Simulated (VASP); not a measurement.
Here is a VASP 6.6.1 calculation.

The input POSCAR:

```
GaN
1.0
    2.9672035378      0.0000000000      0.0000000000
   -1.4836017689      2.5696736419      0.0000000000
    0.0000000000      0.0000000000      4.8628126368
Ga N
2 2
Direct
    0.0000000000      0.0000000000      0.0000000000
    0.0000000000      0.0000000000      0.5000000000
    0.3333333333      0.6666666667      0.2500000000
    0.6666666667      0.3333333333      0.7500000000
```

File INCAR.step1:

```
  PREC = Accurate
  ENCUT = 520
  EDIFF = 1E-5
  ISMEAR = 0
  SIGMA = 0.01
  LREAL = F
  LASPH = T
  NELM = 80
  ALGO = Normal
  ISIF = 2
  LWAVE = T
  NBANDS = 26
  GGA = PE
  KPAR = 2
```

INCAR.step2

```
  PREC = Accurate
  ENCUT = 520
  EDIFF = 1E-7
  ISMEAR = 0
  SIGMA = 0.01
  LREAL = F
  LASPH = T
  NELM = 80
  ALGO = Normal
  ISIF = 2
  LWAVE = F
  LCHARG = T
  GGA = PE
  LHFCALC = T
  HFSCREEN = 0.2079
  PRECFOCK = Normal
  LVHAR = T
  NBANDS = 26
  ISTART = 1
  KPAR = 2
```

KPOINTS

```
Automatic mesh
0
Gamma
  6 6 4
```

Potentials or basis: VASP PAW PBE potentials, release 64 (Ga_d, N).

Command:

```console
$ cat potpaw_PBE.64/Ga_d/POTCAR potpaw_PBE.64/N/POTCAR > POTCAR
$ cp INCAR.step1 INCAR
$ mpirun -np 2 vasp_std > vasp.out
$ cp INCAR.step2 INCAR
$ mpirun -np 2 vasp_std > vasp.out
```

(1) Predict the pressure.

(2) What does it give for the band gap on the k mesh?

Answers

(1) 9.5 GPa.

(2) 3.21 eV (least direct gap 3.66 eV).

Caveat: the cell differs from its parent crystal (uniaxial z strain -3.4%); the stress differs along the axes, from 1 to 26 GPa; the PAW data sets were made with another functional, which shifts forces and pressure a little.

Timing: the HSE06 single point behind this (4 atoms in its input) took 86 min of wall time on 2 MPI ranks of Intel Xeon Platinum 8259CL (Skylake/Cascade Lake). The host was shared with other jobs, which can slow a run.
